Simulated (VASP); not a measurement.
# ReBr2 (Fm-3m) in VASP: further runs

The runs below take ReBr2 through single point, relaxation of cell and atoms, with PBE.

Everything below comes from runs of VASP 6.6.1. Logs are shortened: lines on timing, memory, paths and dates and some standing lists are left out, and cuts for length are marked.

## 1. The cell of the first run

Symmetry: Fm-3m, No. 225, cubic system. Conventional cell: a = 6.305 Å, b = 6.305 Å, c = 6.305 Å, α = 90.00°, β = 90.00°, γ = 90.00°. Within 3.6 Å of Re (site symmetry m-3m) lie 8 Br at 2.73 Å. Within 3.6 Å of Br (site symmetry -43m) lie 4 Re at 2.73 Å and 6 Br at 3.15 Å.

## 2. Single point, PBE, collinear spin

INCAR

```
SYSTEM = ReBr2
PREC     = Accurate       ! precision mode
ENCUT    = 520            ! plane-wave cutoff, eV
EDIFF    = 1E-6           ! SCF threshold, eV
ISMEAR   = 0              ! smearing method
SIGMA    = 0.1            ! smearing width, eV
LREAL    = .FALSE.        ! projectors in reciprocal space
LASPH    = .TRUE.         ! aspherical terms in the spheres
NELM     = 150            ! most SCF steps
ALGO     = Normal         ! electronic algorithm
ISIF     = 2              ! what is computed and relaxed
LWAVE    = .FALSE.        ! write WAVECAR
LCHARG   = .FALSE.        ! write CHGCAR
ISPIN    = 2              ! spin polarisation
MAGMOM   = 0.19 0 0       ! initial moments
LORBIT   = 11             ! projections on sites
LMAXMIX  = 4              ! l up to which the mixer works
GGA      = PE             ! functional
NBANDS   = 22             ! bands
```

KPOINTS

```
regular mesh
0
G
  4 4 4
  0 0 0
```

POSCAR

```
ReBr2
1.0
    0.0000000000      3.1526211968      3.1526211968
    3.1526211968      0.0000000000      3.1526211968
    3.1526211968      3.1526211968      0.0000000000
Re Br
1 2
Direct
    0.0000000000      0.0000000000      0.0000000000
    0.2500000000      0.2500000000      0.2500000000
    0.7500000000      0.7500000000      0.7500000000
```

Potentials or basis: VASP PAW PBE potentials, release 64 (Re, Br).

The run is started by

```bash
cat potpaw_PBE.64/Re/POTCAR potpaw_PBE.64/Br/POTCAR > POTCAR
mpirun -np 1 vasp_std > vasp.out
```

OUTCAR:

```text
SYSTEM = ReBr2
   PREC = Accurate
   ENCUT = 520
   EDIFF = 1E-6
   ISMEAR = 0
   LREAL = .FALSE.
   LASPH = .TRUE.
   NELM = 150
   ISIF = 2
   ISPIN = 2
   LORBIT = 11
   GGA = PE

 ion  position               nearest neighbor table
   1  0.000  0.000  0.000-   3 2.73   3 2.73   3 2.73   2 2.73   3 2.73   2 2.73   2 2.73   2 2.73

   2  0.250  0.250  0.250-   1 2.73   1 2.73   1 2.73   1 2.73
   3  0.750  0.750  0.750-   1 2.73   1 2.73   1 2.73   1 2.73

  LATTYP: Found a face centered cubic cell.
 ALAT       =     6.3052423936

  Lattice vectors:

 A1 = (   0.0000000000,   3.1526211968,   3.1526211968)
 A2 = (   3.1526211968,   0.0000000000,   3.1526211968)
 A3 = (   3.1526211968,   3.1526211968,   0.0000000000)

Analysis of symmetry for initial positions (statically):
=====================================================================
 Subroutine PRICEL returns:
 Original cell was already a primitive cell.

 Routine SETGRP: Setting up the symmetry group for a
 face centered cubic supercell.

 Subroutine GETGRP returns: Found 48 space group operations
 (whereof 48 operations were pure point group operations)
 out of a pool of 48 trial point group operations.

The static configuration has the point symmetry O_h .

Analysis of symmetry for dynamics (positions and initial velocities):
=====================================================================
 Subroutine PRICEL returns:
 Original cell was already a primitive cell.

 Routine SETGRP: Setting up the symmetry group for a
 face centered cubic supercell.

 Subroutine GETGRP returns: Found 48 space group operations
 (whereof 48 operations were pure point group operations)
 out of a pool of 48 trial point group operations.

The dynamic configuration has the point symmetry O_h .

Analysis of structural, dynamic, and magnetic symmetry:
=====================================================================
 Subroutine PRICEL returns:
 Original cell was already a primitive cell.

 Routine SETGRP: Setting up the symmetry group for a
 face centered cubic supercell.

 Subroutine GETGRP returns: Found 48 space group operations
 (whereof 48 operations were pure point group operations)
 out of a pool of 48 trial point group operations.

The overall configuration has the point symmetry O_h .

 Subroutine INISYM returns: Found 48 space group operations
 (whereof 48 operations are pure point group operations),
 and found     1 'primitive' translations

----------------------------------------------------------------------------------------

                                     Primitive cell

  volume of cell :      62.6679

  direct lattice vectors                    reciprocal lattice vectors
     0.000000000  3.152621197  3.152621197    -0.158598185  0.158598185  0.158598185
     3.152621197  0.000000000  3.152621197     0.158598185 -0.158598185  0.158598185
     3.152621197  3.152621197  0.000000000     0.158598185  0.158598185 -0.158598185

  length of vectors
     4.458479654  4.458479654  4.458479654     0.274700115  0.274700115  0.274700115

  position of ions in fractional coordinates (direct lattice)
     0.000000000  0.000000000  0.000000000
     0.250000000  0.250000000  0.250000000
     0.750000000  0.750000000  0.750000000

  ion indices of the primitive-cell ions
   primitive index   ion index
                 1           1
                 2           2
                 3           3

----------------------------------------------------------------------------------------

 KPOINTS: regular mesh

Automatic generation of k-mesh.
 Grid dimensions read from file:
 generate k-points for:    4    4    4

 Generating k-lattice:

  Cartesian coordinates                     Fractional coordinates (reciprocal lattice)
    -0.039649546  0.039649546  0.039649546     0.250000000  0.000000000  0.000000000
     0.039649546 -0.039649546  0.039649546     0.000000000  0.250000000  0.000000000
     0.039649546  0.039649546 -0.039649546     0.000000000  0.000000000  0.250000000

  Length of vectors
     0.068675029  0.068675029  0.068675029

  Shift w.r.t. Gamma in fractional coordinates (k-lattice)
     0.000000000  0.000000000  0.000000000

 Subroutine IBZKPT returns following result:
 ===========================================

 Found      8 irreducible k-points:

 Following reciprocal coordinates:
            Coordinates               Weight
  0.000000  0.000000  0.000000      1.000000
  0.250000  0.000000  0.000000      8.000000
  0.500000  0.000000  0.000000      4.000000
  0.250000  0.250000  0.000000      6.000000
  0.500000  0.250000  0.000000     24.000000
 -0.250000  0.250000  0.000000     12.000000
  0.500000  0.500000  0.000000      3.000000
 -0.250000  0.500000  0.250000      6.000000
   k-points           NKPTS =      8   k-points in BZ     NKDIM =      8   number of bands    NBANDS=     22
   number of dos      NEDOS =    301   number of ions     NIONS =      3
   total plane-waves  NPLWV =  46656
   dimension x,y,z NGX =    36 NGY =   36 NGZ =   36
   dimension x,y,z NGXF=    72 NGYF=   72 NGZF=   72
   ions per type =               1   2
   NGX,Y,Z   is equivalent  to a cutoff of  13.42, 13.42, 13.42 a.u.
   NGXF,Y,Z  is equivalent  to a cutoff of  26.85, 26.85, 26.85 a.u.
 SYSTEM =  ReBr2
   PREC   = accura    normal or accurate (medium, high low for compatibility)
   ISTART =      0    job   : 0-new  1-cont  2-samecut
   ICHARG =      2    charge: 1-file 2-atom 10-const
   ISPIN  =      2    spin polarized calculation?
   LNONCOLLINEAR =      F non collinear calculations
   LSORBIT =      F    spin-orbit coupling
   LASPH  =      T    aspherical Exc in radial PAW
   ENCUT  =  520.0 eV  38.22 Ry    6.18 a.u.   8.29  8.29  8.29*2*pi/ulx,y,z
   NELM   =    150;   NELMIN=  2; NELMDL= -5     # of ELM steps
   EDIFF  = 0.1E-05   stopping-criterion for ELM
   LREAL  =      F    real-space projection
   EDIFFG = 0.1E-04   stopping-criterion for IOM
   NSW    =      0    number of steps for IOM
   IBRION =     -1    ionic relax: 0-MD 1-quasi-New 2-CG
   NFREE  =      0    steps in history (QN), initial steepest desc. (CG)
   ISIF   =      2    stress and relaxation
   ISYM   =      2    0-nonsym 1-usesym 2-fastsym
   POTIM  = 0.5000    time-step for ionic-motion
   TEBEG  =    0.0;   TEEND  =   0.0 temperature during run
   PSTRESS=    0.0 pullay stress
   NELECT =      21.0000    total number of electrons
   NUPDOWN=      -1.0000    fix difference up-down
   EMIN   =  10.00;   EMAX   =-10.00  energy-range for DOS
   EFERMI =   0.00;   METHOD = LEGACY
   ISMEAR =     0;   SIGMA  =   0.10  broadening in eV -4-tet -1-fermi 0-gaus
   EFERMI_NEDOS =   21; number of points for ismear=-14 and -15
   IALGO  =     38    algorithm
   IMIX   =      4    mixing-type and parameters
     AMIX     =   0.40;   BMIX     =  1.00
     AMIX_MAG =   1.60;   BMIX_MAG =  1.00
  volume/ion in A,a.u.               =      20.89       140.97
  Fermi-wavevector in a.u.,A,eV,Ry     =   1.137102  2.148811 17.592350  1.293001
  Thomas-Fermi vector in A             =   2.273807
   LORBIT       =     11    0 simple, 1 ext, 2 COOP (PROOUT), +10 PAW based schemes
   GGA     = PE    functional components
   LHFCALC =     F    Hartree Fock is set to
   AEXX    =    0.0000 exact exchange contribution
   IVDW    =     0    specifies the selected vdW correction
   LEPSILON=     F    determine dielectric tensor
   LRPA    =     F    only Hartree local field effects (RPA)
 spin polarized calculation
 Gauss-broadening in eV      SIGMA  =   0.10
  energy-cutoff  :      520.00
  volume of cell :       62.67
 maximum number of plane-waves:      1708
 NGX is ok and might be reduce to    36

 number of electron      20.9999998 magnetization       0.7301008

 Free energy of the ion-electron system (eV)
  ---------------------------------------------------
  ext. energy  EPLUGINS =         0.00000000
  ---------------------------------------------------
  free energy    TOTEN  =       -12.95617323 eV

  energy without entropy =      -12.94377615  energy(sigma->0) =      -12.94997469

 E-fermi :   6.1353     XC(G=0): -10.6104

 val. band max:        6.0727093370   @ k =   0.2500   0.0000   0.0000
 cond. band min:       6.1368677055   @ k =  -0.2500   0.2500   0.0000
 fundamental gap:      0.0641583685
 Fermi energy:         6.1353068202

 spin component 1

 k-point     1 :       0.0000    0.0000    0.0000
  band No.  band energies     occupation
      1     -12.5384      1.00000
      2      -9.9162      1.00000
      3      -1.3481      1.00000
      4      -1.3481      1.00000
      5      -1.3481      1.00000
      6       2.6495      1.00000
[... 14 lines left out ...]
     21      22.7820      0.00000
     22      22.8017      0.00000
[... 151 lines left out ...]
 k-point     8 :      -0.2500    0.5000    0.2500
  band No.  band energies     occupation
      1     -11.1698      1.00000
      2     -11.1698      1.00000
      3      -2.4126      1.00000
      4      -1.7380      1.00000
      5       0.3358      1.00000
      6       0.3358      1.00000
[... 14 lines left out ...]
     21      17.1774      0.00000
     22      17.1774      0.00000
 Fermi energy:         6.1353068202

 spin component 2

 k-point     1 :       0.0000    0.0000    0.0000
  band No.  band energies     occupation
      1     -12.5057      1.00000
      2      -9.9020      1.00000
      3      -1.2168      1.00000
      4      -1.2168      1.00000
      5      -1.2167      1.00000
      6       2.6807      1.00000
[... 14 lines left out ...]
     21      22.8143      0.00000
     22      22.8203      0.00000
[... 152 lines left out ...]
  band No.  band energies     occupation
      1     -11.1466      1.00000
      2     -11.1466      1.00000
      3      -2.3227      1.00000
      4      -1.6848      1.00000
      5       0.4227      1.00000
      6       0.4227      1.00000
[... 14 lines left out ...]
     21      17.3006      0.00000
     22      17.3007      0.00000

------------------------ aborting loop because EDIFF is reached ----------------------------------------

  FORCE on cell =-STRESS in cart. coord.  units (eV):
  Direction    XX          YY          ZZ          XY          YZ          ZX
  --------------------------------------------------------------------------------------
  -------------------------------------------------------------------------------------
  Total       -0.0482847     -0.0482847     -0.0482847      0.0000000      0.0000000     -0.0000000
  in kB       -1.2344531     -1.2344531     -1.2344531      0.0000000      0.0000000     -0.0000000
  external PRESSURE =      -1.2344531 kB  Pullay stress =       0.0000000 kB

 VOLUME and BASIS-vectors are now :
 -----------------------------------------------------------------------------
  energy-cutoff  :      520.00
  volume of cell :       62.67
      direct lattice vectors                 reciprocal lattice vectors
     0.000000000  3.152621197  3.152621197    -0.158598185  0.158598185  0.158598185
     3.152621197  0.000000000  3.152621197     0.158598185 -0.158598185  0.158598185
     3.152621197  3.152621197  0.000000000     0.158598185  0.158598185 -0.158598185

 POSITION                                       TOTAL-FORCE (eV/Angst)
 -----------------------------------------------------------------------------------
      0.00000      0.00000      0.00000         0.000000      0.000000      0.000000
      1.57631      1.57631      1.57631         0.000000      0.000000      0.000000
      4.72893      4.72893      4.72893        -0.000000     -0.000000     -0.000000
 -----------------------------------------------------------------------------------
    total drift:                                0.000000      0.000000      0.000000

  FREE ENERGIE OF THE ION-ELECTRON SYSTEM (eV)
  ---------------------------------------------------
  free  energy   TOTEN  =       -12.9561732264 eV

  energy  without entropy=      -12.9437761469  energy(sigma->0) =      -12.94997469

 total charge

# of ion       s       p       d       tot
------------------------------------------
    1        0.372   0.311   4.869   5.552
    2        1.634   3.117   0.085   4.836
    3        1.634   3.117   0.085   4.836
--------------------------------------------------
tot          3.640   6.545   5.039  15.223

 magnetization (x)

# of ion       s       p       d       tot
------------------------------------------
    1        0.007   0.011   0.603   0.621
    2        0.013  -0.010   0.008   0.011
    3        0.013  -0.010   0.008   0.011
--------------------------------------------------
tot          0.034  -0.009   0.618   0.643
```

It took 66 s on 1 thread of Intel Xeon 8259CL, shared host; peak memory 0.24 GiB.

What came out:

- Free energy: -12.9562 eV
- Pressure: -0.1 GPa
- Net moment: 0.73 μB per cell
- Site moments: Re +0.62; Br +0.01 μB
- Valence electrons inside the program's atomic spheres: Re 5.55; Br 4.84

Levels at points of the mesh, in eV from the Fermi level:
Spin up:
```
           k point  band 9  band 10  band 11  band 12  band 13  band 14
(0.00, 0.00, 0.00)   -1.86    -1.86     0.89     1.69     1.69     1.70
(0.50, 0.00, 0.00)   -1.56    -1.56    -0.68     1.48     1.48     3.85
(0.50, 0.50, 0.00)   -2.18    -1.12    -0.63     0.75     0.75     3.14
```
Spin down:
```csv
k point,band 6,band 7,band 8,band 9,band 10,band 11,band 12,band 13,band 14,band 15
"(0.00, 0.00, 0.00)",-3.45,-3.45,-3.45,-1.64,-1.64,1.10,2.16,2.16,2.17,3.35
"(0.50, 0.00, 0.00)",-5.55,-5.33,-5.33,-1.26,-1.26,-0.16,1.85,1.85,4.06,5.20
"(0.50, 0.50, 0.00)",-4.18,-4.18,-2.29,-1.97,-0.87,-0.11,1.11,1.11,3.36,5.26
```

Caveat: the k points lie up to 0.43 Å⁻¹ apart; spin-orbit coupling is left out, which moves the levels of the heavy elements.

(Continued in part 2 of 2.)
